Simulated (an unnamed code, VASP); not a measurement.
## AlAs: VASP beside the unnamed code

```
Al As
1.0
     0.00000    2.83040    2.83040
     2.83040    0.00000    2.83040
     2.83040    2.83040    0.00000
Al As
1 1
Cartesian
  0.0000 0.0000 0.0000
  1.4152 1.4152 1.4152
```

Alike in both runs: task single point; functional PBE; k mesh 6 × 6 × 6; occupations gaussian, width 0.1 eV; no spin polarisation.

```csv
,VASP,unnamed code
version,VASP 6.6.1,unnamed code
potentials or method,"VASP PAW PBE potentials, release 64 (Al, As)","scalar-relativistic, plane waves, PAW"
plane-wave cutoff (eV),500,420
valence electrons in the cell,8,18
```

|  | VASP | unnamed code | unnamed code less VASP |
| --- | --- | --- | --- |
| gap on the k mesh at the Fermi level (eV) | 1.43 | 1.44 | +0.010 |
| least direct gap on the mesh (eV) | 2.06 | 2.05 | -0.007 |
| pressure (GPa) | 2.8 | 2.6 | -0.19 |

With one functional, cell and mesh, what is left measures potentials, basis and numerics. VASP's potentials hold 8 valence electrons a cell and the unnamed code's 18, so a difference there can come from the potentials and not from the codes.

How long it took:

- unnamed code: 0.94 s of wall time on 1 thread of an Arm Neoverse V2, started by `dft run input.yaml --threads 1 --pin off --max-ram 2560MiB --backend cpu --events-out ev --progress --plain --runs-dir out`.

Each run was timed once on a host shared with other jobs, which can slow it. A time includes anything else that the run computed. The unnamed code was a development build. These times show the scale of the cost.
